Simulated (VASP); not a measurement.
Wanted: the native input for a VASP 6.6.1 run.

```
Task                   : single point
Functional             : PBE
Potentials or basis    : VASP PAW PBE potentials, release 64 (Be, H)
Cutoff                 : 520 eV
k mesh                 : 6 × 6 × 4
Occupations            : gaussian, width 0.1 eV
Spin                   : no spin polarisation
Dipole correction      : no
Further INCAR settings : ALGO = Normal; EDIFF = 1e-07; NBANDS = 20
```

The structure of BeH2 lies in POSCAR:

```
BeH2
1.0
    3.8990254600      0.0000000000      0.0000000000
   -1.9495127300      3.3766551000      0.0000000000
    0.0000000000      0.0000000000      6.3670822600
Be H
4 8
Direct
    0.3333333300      0.6666666700      0.6874999900
    0.6666666700      0.3333333300      0.1874999900
    0.6666666700      0.3333333300      0.8125000100
    0.3333333300      0.6666666700      0.3125000100
    0.9174920200      0.4587460100      0.7832730900
    0.5412539900      0.4587460100      0.7832730900
    0.5412539900      0.0825079800      0.7832730900
    0.3333333300      0.6666666700      0.5000000000
    0.6666666700      0.3333333300      0.0000000000
    0.5412539900      0.0825079800      0.2167269100
    0.5412539900      0.4587460100      0.2167269100
    0.9174920200      0.4587460100      0.2167269100
```

One way to write it, as run:

INCAR

```
SYSTEM = BeH2
PREC     = Accurate       ! precision mode
ENCUT    = 520            ! plane-wave cutoff, eV
EDIFF    = 1E-7           ! SCF threshold, eV
ISMEAR   = 0              ! smearing method
SIGMA    = 0.1            ! smearing width, eV
LREAL    = .FALSE.        ! projectors in reciprocal space
LASPH    = .TRUE.         ! aspherical terms in the spheres
NELM     = 100            ! most SCF steps
ALGO     = Normal         ! electronic algorithm
ISIF     = 2              ! what is computed and relaxed
LWAVE    = .FALSE.        ! write WAVECAR
LCHARG   = .FALSE.        ! write CHGCAR
GGA      = PE             ! functional
NBANDS   = 20             ! bands
```

KPOINTS

```
regular mesh
0
G
  6 6 4
  0 0 0
```

Potentials or basis: VASP PAW PBE potentials, release 64 (Be, H).

Command:

```bash
$ cat potpaw_PBE.64/Be/POTCAR potpaw_PBE.64/H/POTCAR > POTCAR
$ mpirun -np 1 vasp_std > vasp.out
```

Results of the run:

The pressure is 65.6 GPa and the largest force is 20.554 eV/Å. The band gap on the k mesh is 6.36 eV, indirect (least direct gap 6.47 eV).

Caveat: forces of over 1 eV/Å act on the atoms, so gaps and moduli don't describe the material at rest.

Run time: 87 s on 1 thread of Intel Xeon 6975P-C, with other jobs on the host, peak memory 0.2 GiB.
